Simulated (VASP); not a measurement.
Set up this calculation in VASP 6.6.1, as the native input.

```
Task                   : single point
Functional             : r2SCAN
Potentials or basis    : VASP PAW PBE potentials, release 64 (Cu, Ga_d, Se)
Cutoff                 : 520 eV
k mesh                 : 4 × 4 × 4
Occupations            : fermi-dirac, width 0.069 eV
Spin                   : no spin polarisation
Dipole correction      : no
Further INCAR settings : ALGO = Normal; EDIFF = 1e-06; NBANDS = 26
```

GaCuSe2:

```
CELL_PARAMETERS angstrom
1.85861 1.07307 6.07361
-1.85861 1.07307 6.07361
0.00000 -2.14614 6.07361
ATOMIC_POSITIONS crystal
Cu 0.00778 0.03623 0.96893
Ga 0.53863 0.50077 0.46763
Se 0.26308 0.20065 0.27316
Se 0.75784 0.82248 0.66670
```

The input as run:

POSCAR

```
GaCuSe2
1.0
    1.8586133364      1.0730709102      6.0736082073
   -1.8586133364      1.0730709102      6.0736082073
    0.0000000000     -2.1461418201      6.0736082073
Cu Ga Se
1 1 2
Direct
    1.0077825192      0.0362286384     -0.0310683088
    0.5386309647      0.5007677908      0.4676273298
    0.2630819663      0.2006494002      0.2731574559
    0.7578415318      0.8224800435      0.6667048272
```

INCAR.step1

```
SYSTEM = GaCuSe2
PREC = Accurate ; ENCUT = 520
ISMEAR = -1 ; SIGMA = 0.069
LREAL = .False. ; LASPH = .True.
NELM = 80 ; NBANDS = 26
GGA = PE ; ALGO = Normal
EDIFF = 1E-4 ; LWAVE = .True.
LCHARG = .False.
```

INCAR.step2

```
SYSTEM = GaCuSe2
PREC = Accurate ; ENCUT = 520
EDIFF = 1E-6 ; ISMEAR = -1
SIGMA = 0.069 ; LREAL = .False.
LASPH = .True. ; NELM = 80
ALGO = Normal ; ISIF = 2
LWAVE = .False. ; LCHARG = .True.
METAGGA = R2SCAN ; LMIXTAU = .True.
LELF = .True. ; LVHAR = .True.
NBANDS = 26 ; ISTART = 1
```

KPOINTS

```
Automatic mesh
0
Gamma
  4 4 4
  0 0 0
```

Potentials or basis: VASP PAW PBE potentials, release 64 (Cu, Ga_d, Se).

Command:

```console
$ cat potpaw_PBE.64/Cu/POTCAR potpaw_PBE.64/Ga_d/POTCAR potpaw_PBE.64/Se/POTCAR > POTCAR
$ cp INCAR.step1 INCAR
$ mpirun -np 1 vasp_std > vasp.out
$ cp INCAR.step2 INCAR
$ mpirun -np 1 vasp_std > vasp.out
```

It gave:

| Property | Result |
| --- | --- |
| Pressure | 2.9 GPa |
| Largest force | 0.886 eV/Å |
| Band gap on the k mesh | zero (bands 18 and 19 overlap by 0.44 eV) |

Caveat: the k points lie up to 0.50 Å⁻¹ apart; the atoms stand as in a frame of molecular dynamics; semilocal functionals underestimate gaps, and a narrow one can read as zero; the PAW data sets were made with another functional, which shifts forces and pressure a little.

It took 5.3 min on 1 thread of Intel(R) Xeon(R) 6975P-C (Granite Rapids), with other jobs on the host, peak memory 0.38 GiB.
